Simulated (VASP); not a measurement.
# As in VASP: single point with PBE

Aim: the single point of As with PBE.

Program: VASP 6.6.1. These are calculated values, not measurements. Logs are shortened: lines on timing, memory, paths and dates and some standing lists are left out, and cuts for length are marked.

### 1 The cell of the first run

The cell holds a slab with vacuum, 2 atoms: a = 3.595 Å, b = 3.595 Å, c = 22.480 Å, α = 90.00°, β = 90.00°, γ = 120.00°.

### 2 Single point, PBE

The input, INCAR:

```
  PREC = Accurate
  ENCUT = 400
  EDIFF = 1E-6
  ISMEAR = 0
  SIGMA = 0.04
  LREAL = F
  LASPH = T
  NELM = 120
  ALGO = Normal
  ISIF = 2
  LWAVE = F
  LCHARG = F
  LDIPOL = T
  IDIPOL = 3
  DIPOL = 0.5 0.5 0.632
  GGA = PE
  NBANDS = 12
  GGA_COMPAT = F
  NELMDL = -8
```

The input, KPOINTS:

```
regular mesh
0
Gamma
  12 12 1
```

The input, POSCAR:

```
As
1.0
    3.5953302845      0.0000000000      0.0000000000
   -1.7976651423      3.1136473614      0.0000000000
    0.0000000000      0.0000000000     22.4800000000
As
2
Direct
    0.0000000000      0.0000000000      0.6007127356
    0.6666666667      0.3333333333      0.6625186871
```

Potentials or basis: VASP PAW PBE potentials, release 64 (As).

On the command line:

```bash
$ cat potpaw_PBE.64/As/POTCAR > POTCAR
$ mpirun -np 1 vasp_std > vasp.out
```

OUTCAR:

```text
PREC = Accurate
   ENCUT = 400
   EDIFF = 1E-6
   ISMEAR = 0
   LREAL = F
   LASPH = T
   NELM = 120
   ISIF = 2
   GGA = PE
   NELMDL = -8

 ion  position               nearest neighbor table
   1  0.000  0.000  0.601-   2 2.50   2 2.50   2 2.50
   2  0.667  0.333  0.663-   1 2.50   1 2.50   1 2.50

  LATTYP: Found a hexagonal cell.
 ALAT       =     3.5953302845
 C/A-ratio  =     6.2525549035

  Lattice vectors:

 A1 = (   3.5953302845,   0.0000000000,   0.0000000000)
 A2 = (  -1.7976651423,   3.1136473614,   0.0000000000)
 A3 = (   0.0000000000,   0.0000000000,  22.4800000000)

Analysis of symmetry for initial positions (statically):
=====================================================================
 Subroutine PRICEL returns:
 Original cell was already a primitive cell.

 Routine SETGRP: Setting up the symmetry group for a
 hexagonal supercell.

 Subroutine GETGRP returns: Found 12 space group operations
 (whereof  6 operations were pure point group operations)
 out of a pool of 24 trial point group operations.

The static configuration has the point symmetry C_3v.
 The point group associated with its full space group is D_3d.

Analysis of symmetry for dynamics (positions and initial velocities):
=====================================================================
 Subroutine PRICEL returns:
 Original cell was already a primitive cell.

 Routine SETGRP: Setting up the symmetry group for a
 hexagonal supercell.

 Subroutine GETGRP returns: Found 12 space group operations
 (whereof  6 operations were pure point group operations)
 out of a pool of 24 trial point group operations.

The dynamic configuration has the point symmetry C_3v.
 The point group associated with its full space group is D_3d.

 Subroutine INISYM returns: Found 12 space group operations
 (whereof  6 operations are pure point group operations),
 and found     1 'primitive' translations

----------------------------------------------------------------------------------------

                                     Primitive cell

  volume of cell :     251.6544

  direct lattice vectors                    reciprocal lattice vectors
     3.595330285  0.000000000  0.000000000     0.278138563  0.160583374  0.000000000
    -1.797665142  3.113647361  0.000000000     0.000000000  0.321166749  0.000000000
     0.000000000  0.000000000 22.480000000     0.000000000  0.000000000  0.044483986

  length of vectors
     3.595330285  3.595330285 22.480000000     0.321166749  0.321166749  0.044483986

  position of ions in fractional coordinates (direct lattice)
     0.000000000  0.000000000  0.600712736
     0.666666667  0.333333333  0.662518687

  ion indices of the primitive-cell ions
   primitive index   ion index
                 1           1
                 2           2

----------------------------------------------------------------------------------------

 KPOINTS: regular mesh

Automatic generation of k-mesh.
 Grid dimensions read from file:
 generate k-points for:   12   12    1

 Generating k-lattice:

  Cartesian coordinates                     Fractional coordinates (reciprocal lattice)
     0.023178214  0.013381948  0.000000000     0.083333333  0.000000000  0.000000000
     0.000000000  0.026763896  0.000000000     0.000000000  0.083333333  0.000000000
     0.000000000  0.000000000  0.044483986     0.000000000  0.000000000  1.000000000

  Length of vectors
     0.026763896  0.026763896  0.044483986

  Shift w.r.t. Gamma in fractional coordinates (k-lattice)
     0.000000000  0.000000000  0.000000000

 Subroutine IBZKPT returns following result:
 ===========================================

 Found     19 irreducible k-points:

 Following reciprocal coordinates:
            Coordinates               Weight
  0.000000  0.000000  0.000000      1.000000
  0.083333 -0.000000  0.000000      6.000000
  0.166667  0.000000  0.000000      6.000000
  0.250000  0.000000  0.000000      6.000000
  0.333333  0.000000  0.000000      6.000000
  0.416667 -0.000000  0.000000      6.000000
[... 11 lines left out ...]
  0.333333  0.250000  0.000000     12.000000
  0.333333  0.333333  0.000000      2.000000
   k-points           NKPTS =     19   k-points in BZ     NKDIM =     19   number of bands    NBANDS=     12
   number of dos      NEDOS =    301   number of ions     NIONS =      2
   total plane-waves  NPLWV =  86400
   dimension x,y,z NGX =    24 NGY =   24 NGZ =  150
   dimension x,y,z NGXF=    48 NGYF=   48 NGZF=  300
   ions per type =               2
   NGX,Y,Z   is equivalent  to a cutoff of  11.10, 11.10, 11.09 a.u.
   NGXF,Y,Z  is equivalent  to a cutoff of  22.19, 22.19, 22.19 a.u.
 SYSTEM =  unknown system
   PREC   = accura    normal or accurate (medium, high low for compatibility)
   ISTART =      0    job   : 0-new  1-cont  2-samecut
   ICHARG =      2    charge: 1-file 2-atom 10-const
   ISPIN  =      1    spin polarized calculation?
   LNONCOLLINEAR =      F non collinear calculations
   LSORBIT =      F    spin-orbit coupling
   LASPH  =      T    aspherical Exc in radial PAW
   ENCUT  =  400.0 eV  29.40 Ry    5.42 a.u.   5.86  5.86 36.66*2*pi/ulx,y,z
   NELM   =    120;   NELMIN=  2; NELMDL= -8     # of ELM steps
   EDIFF  = 0.1E-05   stopping-criterion for ELM
   LREAL  =      F    real-space projection
   EDIFFG = 0.1E-04   stopping-criterion for IOM
   NSW    =      0    number of steps for IOM
   IBRION =     -1    ionic relax: 0-MD 1-quasi-New 2-CG
   NFREE  =      0    steps in history (QN), initial steepest desc. (CG)
   ISIF   =      2    stress and relaxation
   ISYM   =      2    0-nonsym 1-usesym 2-fastsym
   POTIM  = 0.5000    time-step for ionic-motion
   TEBEG  =    0.0;   TEEND  =   0.0 temperature during run
   PSTRESS=    0.0 pullay stress
   NELECT =      10.0000    total number of electrons
   NUPDOWN=      -1.0000    fix difference up-down
   EMIN   =  10.00;   EMAX   =-10.00  energy-range for DOS
   EFERMI =   0.00;   METHOD = LEGACY
   ISMEAR =     0;   SIGMA  =   0.04  broadening in eV -4-tet -1-fermi 0-gaus
   EFERMI_NEDOS =   21; number of points for ismear=-14 and -15
   IALGO  =     38    algorithm
   IMIX   =      4    mixing-type and parameters
     AMIX     =   0.40;   BMIX     =  1.00
     AMIX_MAG =   1.60;   BMIX_MAG =  1.00
  volume/ion in A,a.u.               =     125.83       849.12
  Fermi-wavevector in a.u.,A,eV,Ry     =   0.558650  1.055696  4.246243  0.312090
  Thomas-Fermi vector in A             =   1.593764
   LORBIT       =      0    0 simple, 1 ext, 2 COOP (PROOUT), +10 PAW based schemes
   GGA     = PE    functional components
   LHFCALC =     F    Hartree Fock is set to
   AEXX    =    0.0000 exact exchange contribution
   IVDW    =     0    specifies the selected vdW correction
   LEPSILON=     F    determine dielectric tensor
   LRPA    =     F    only Hartree local field effects (RPA)
 non-spin polarized calculation
 Gauss-broadening in eV      SIGMA  =   0.04
  energy-cutoff  :      400.00
  volume of cell :      251.65
 maximum number of plane-waves:      4600
 NGX is ok and might be reduce to    24

 number of electron      10.0000000 magnetization

 dipolmoment           0.000000      0.000000     -0.000000 electrons x Angstroem

 number of electron       9.9999998 magnetization

 dipolmoment           0.000000      0.000000      0.000001 electrons x Angstroem

 Free energy of the ion-electron system (eV)
  ---------------------------------------------------
  ext. energy  EPLUGINS =         0.00000000
  ---------------------------------------------------
  free energy    TOTEN  =        -9.33208788 eV

  energy without entropy =       -9.33208788  energy(sigma->0) =       -9.33208788

 E-fermi :  -3.4625     XC(G=0):  -2.3347

 val. band max:       -3.6977378051   @ k =   0.0000   0.0000   0.0000
 cond. band min:      -2.0705395761   @ k =   0.3333   0.0000   0.0000
 fundamental gap:      1.6271982289
 Fermi energy:        -3.4625201033

 k-point     1 :       0.0000    0.0000    0.0000
  band No.  band energies     occupation
      1     -17.2236      2.00000
      2     -10.8489      2.00000
      3      -4.2370      2.00000
      4      -3.6977      2.00000
      5      -3.6977      2.00000
      6      -1.7215      0.00000
      7      -0.1718      0.00000
      8      -0.1718      0.00000
      9       1.1637      0.00000
     10       1.3974      0.00000
     11       1.9955      0.00000
     12       2.4295      0.00000

 k-point     2 :       0.0833   -0.0000    0.0000
  band No.  band energies     occupation
      1     -17.1307      2.00000
      2     -10.8354      2.00000
      3      -4.5960      2.00000
      4      -4.1916      2.00000
      5      -3.9061      2.00000
      6      -1.0995      0.00000
      7      -0.2787      0.00000
      8       0.0425      0.00000
      9       1.2958      0.00000
     10       1.5083      0.00000
     11       2.1025      0.00000
     12       2.5407      0.00000

 k-point     3 :       0.1667    0.0000    0.0000
  band No.  band energies     occupation
      1     -16.8548      2.00000
      2     -10.8437      2.00000
      3      -5.9243      2.00000
      4      -4.3678      2.00000
      5      -4.0937      2.00000
      6      -1.4207      0.00000
      7       0.4180      0.00000
      8       0.4645      0.00000
      9       1.6288      0.00000
     10       1.8493      0.00000
     11       2.4140      0.00000
     12       2.8570      0.00000
[... 211 lines left out ...]
 k-point    18 :       0.3333    0.2500    0.0000
  band No.  band energies     occupation
      1     -14.2817      2.00000
      2     -13.0493      2.00000
      3      -7.8615      2.00000
      4      -6.1516      2.00000
      5      -5.2340      2.00000
      6      -1.4288      0.00000
      7       0.4320      0.00000
      8       1.0143      0.00000
      9       4.0565      0.00000
     10       4.6787      0.00000
     11       4.8936      0.00000
     12       5.3696      0.00000

 k-point    19 :       0.3333    0.3333    0.0000
  band No.  band energies     occupation
      1     -13.6498      2.00000
      2     -13.6498      2.00000
      3      -8.0947      2.00000
      4      -5.6732      2.00000
      5      -5.6732      2.00000
      6      -1.6751      0.00000
      7       0.9143      0.00000
      8       0.9143      0.00000
      9       4.4020      0.00000
     10       5.2440      0.00000
     11       5.2440      0.00000
     12       6.0255      0.00000

------------------------ aborting loop because EDIFF is reached ----------------------------------------

 vacuum level on the upper side and lower side of the slab       (xc-potential included)        -0.008        -0.008

  FORCE on cell =-STRESS in cart. coord.  units (eV):
  Direction    XX          YY          ZZ          XY          YZ          ZX
  --------------------------------------------------------------------------------------
  -------------------------------------------------------------------------------------
  Total        0.2189728      0.2189728      0.1922867     -0.0000000      0.0000000     -0.0000000
  in kB        1.3941072      1.3941072      1.2242085     -0.0000000      0.0000000     -0.0000000
  external PRESSURE =       1.3374743 kB  Pullay stress =       0.0000000 kB

 VOLUME and BASIS-vectors are now :
 -----------------------------------------------------------------------------
  energy-cutoff  :      400.00
  volume of cell :      251.65
      direct lattice vectors                 reciprocal lattice vectors
     3.595330285  0.000000000  0.000000000     0.278138563  0.160583374  0.000000000
    -1.797665142  3.113647361  0.000000000     0.000000000  0.321166749  0.000000000
     0.000000000  0.000000000 22.480000000     0.000000000  0.000000000  0.044483986

 POSITION                                       TOTAL-FORCE (eV/Angst)
 -----------------------------------------------------------------------------------
      0.00000      0.00000     13.50402        -0.000000     -0.000000     -0.143218
      1.79767      1.03788     14.89342         0.000000      0.000000      0.143218
 -----------------------------------------------------------------------------------
    total drift:                               -0.000000      0.000000      0.000008

  FREE ENERGIE OF THE ION-ELECTRON SYSTEM (eV)
  ---------------------------------------------------
  free  energy   TOTEN  =        -9.3320878806 eV

  energy  without entropy=       -9.3320878806  energy(sigma->0) =       -9.33208788

 vacuum level on the upper side and lower side of the slab         1.667         1.667
```

It took 1.9 min on 1 thread of Intel Xeon (Emerald Rapids), shared host; peak memory 0.27 GiB.

Results:

```yaml
Free_energy: -9.3321 eV
Largest_force: 0.143 eV/Å
Band_gap_on_the_k_mesh: 1.63 eV (least direct gap 1.98 eV)
```

Forces in eV/Å, atoms in the order of the input:
```
As   0.000  0.000 -0.143
As   0.000  0.000  0.143
```

Levels at points of the mesh, in eV from the valence-band top:
```tsv
k point	band 2	band 3	band 4	band 5	band 6	band 7	band 8	band 9
(0.00, 0.00, 0.00)	-7.15	-0.54	0.00	0.00	1.98	3.53	3.53	4.86
(0.50, 0.00, 0.00)	-9.12	-3.40	-1.89	-1.56	1.97	3.17	4.56	6.30
```
